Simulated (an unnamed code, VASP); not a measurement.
## One calculation of NiO, two programs

The input POSCAR:

```
NiO
1.0
    0.0000000000      2.0950300000      2.0950300000
    2.0950300000      0.0000000000      2.0950300000
    2.0950300000      2.0950300000      0.0000000000
Ni O
1 1
Direct
    0.0000000000      0.0000000000      0.0000000000
    0.5000000000      0.5000000000      0.5000000000
```

File INCAR.step1:

```
SYSTEM = NiO
  ALGO = Normal
  EDIFF = 1E-4
  ENCUT = 520
  GGA = PE
  ISMEAR = -1
  ISPIN = 2
  LASPH = .True.
  LCHARG = .False.
  LMAXMIX = 4
  LREAL = .False.
  LWAVE = .True.
  MAGMOM = 2 0
  NBANDS = 19
  NELM = 150
  PREC = Accurate
  SIGMA = 0.05
```

The input INCAR.step2:

```
SYSTEM = NiO
  ALGO = Normal
  EDIFF = 1E-8
  ENCUT = 520
  ISIF = 2
  ISMEAR = -1
  ISPIN = 2
  ISTART = 1
  LASPH = .True.
  LCHARG = .False.
  LEFG = .True.
  LMAXMIX = 4
  LMIXTAU = .True.
  LORBIT = 11
  LREAL = .False.
  LWAVE = .False.
  MAGMOM = 2 0
  METAGGA = R2SCAN
  NBANDS = 19
  NELM = 150
  PREC = Accurate
  SIGMA = 0.05
```

Contents of KPOINTS:

```
k-points
0
Gamma
  19 19 19
  0 0 0
```

Input for the unnamed code:

```yaml
crystal:
  lattice:
    - [0.0, 2.09503, 2.09503]
    - [2.09503, 0.0, 2.09503]
    - [2.09503, 2.09503, 0.0]
  atoms:
    - { symbol: Ni, position: [0.0, 0.0, 0.0], spin: 2.0 }
    - { symbol: O, position: [0.5, 0.5, 0.5] }
magnetization:
  spin_polarized: true
kpoints:
  mp_grid: { grid: [19, 19, 19] }
scf:
  occupations: { method: fermi_dirac, width: 0.05 }
hamiltonian:
  xc: r2scan
  pseudopotentials: { kind: paw }
output:
  forces: true
  stress: true
  populations: true
  efg:
    quadrupole_moments_barn: { Ni: 0.162, O: -0.02558 }
    contact_densities: true
```

Alike in both runs: task electric field gradients; functional r2SCAN; k mesh 19 × 19 × 19; occupations fermi-dirac, width 0.05 eV; collinear spin.

|  | VASP | unnamed code |
| --- | --- | --- |
| version | VASP 6.6.1 | unnamed code |
| potentials or method | VASP PAW PBE potentials, release 64 (Ni, O) | plane-wave PAW, scalar-relativistic |
| plane-wave cutoff (eV) | 520 | 500 |
| valence electrons in the cell | 16 | 24 |

```csv
,VASP,unnamed code,unnamed code less VASP
pressure (GPa),-0.1,-0.2,-0.07
net moment per atom (μB),1.00,1.00,0.000
size of the moment on the site where the two differ most (μB),1.69,1.67,-0.024
```

VASP's potentials were made for PBE, not for r2SCAN. Site moments also hang on the region over which each program counts them. With one functional, cell and mesh, what is left measures potentials, basis and numerics. VASP's potentials hold 16 valence electrons a cell and the unnamed code's 24, so a difference there can come from the potentials and not from the codes. The unnamed code's warnings: stability check not made.

Cost of the runs:

|  | unnamed code | VASP |
| --- | --- | --- |
| wall time | 37 s | not given |
| run on | 1 thread | 1 core |
| processor | Intel Xeon Platinum 8259CL (Skylake/Cascade Lake) | Intel Xeon 6975P-C (Granite Rapids) |
| launch command | `dft run input.yaml --threads 1 --pin off --max-ram 3072MiB --backend cpu --events-out ev --progress --plain --runs-dir out` | `mpirun -np 1 vasp_std > vasp.out` |

Each run was timed once on a host shared with other jobs, which can slow it. A run may also have computed things that aren't shown. The unnamed code was a development build.
